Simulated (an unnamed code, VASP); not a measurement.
**One calculation of Pb2O, two programs**

```
CELL_PARAMETERS angstrom
5.33951 0.00000 0.00000
0.00000 5.33951 0.00000
0.00000 0.00000 5.33951
ATOMIC_POSITIONS crystal
Pb 0.25000 0.25000 0.25000
Pb 0.75000 0.75000 0.25000
Pb 0.25000 0.75000 0.75000
Pb 0.75000 0.25000 0.75000
O 0.00000 0.00000 0.00000
O 0.50000 0.50000 0.50000
```

Alike in both runs: functional r2SCAN; k mesh 6 × 6 × 6; occupations fermi-dirac, width 0.1 eV; no spin polarisation.

The unnamed code relaxed the structure, and its values are those at the end. VASP's run is a single point on that final structure, the one shown.

|  | VASP | unnamed code |
| --- | --- | --- |
| version | VASP 6.6.1 | unnamed code |
| potentials or method | VASP PAW PBE potentials, release 64 (Pb_d, O) | PAW plane waves |
| plane-wave cutoff (eV) | 520 | 500 |
| valence electrons in the cell | 68 | 68 |

VASP gave:

| Quantity | Value |
| --- | --- |
| pressure (GPa) | 2.6 |

**Question.** Which values does the unnamed code return?

**Answer.** Pressure (GPa): 2.4.

VASP's potentials were made for PBE, not for r2SCAN. The unnamed code's warnings: stress scf threshold loose.

Neither program's run includes spin-orbit coupling.

Time and hardware:

|  | unnamed code | VASP |
| --- | --- | --- |
| wall time | 7.8 s | not given |
| run on | 2 threads | 1 core |
| processor | AMD EPYC 9R45 (Zen 5) | AMD EPYC 9R45 (Zen 5) |
| launch command | `dft run input.yaml --threads 2 --pin off --max-ram 5632MiB --backend cpu --events-out ev --progress --plain --runs-dir out` | `mpirun -np 1 vasp_std > vasp.out` |

Each run was timed once on a host shared with other jobs, which can slow it. The unnamed code's time covers its whole relaxation. The unnamed code was a development build. These times show the scale of the cost.
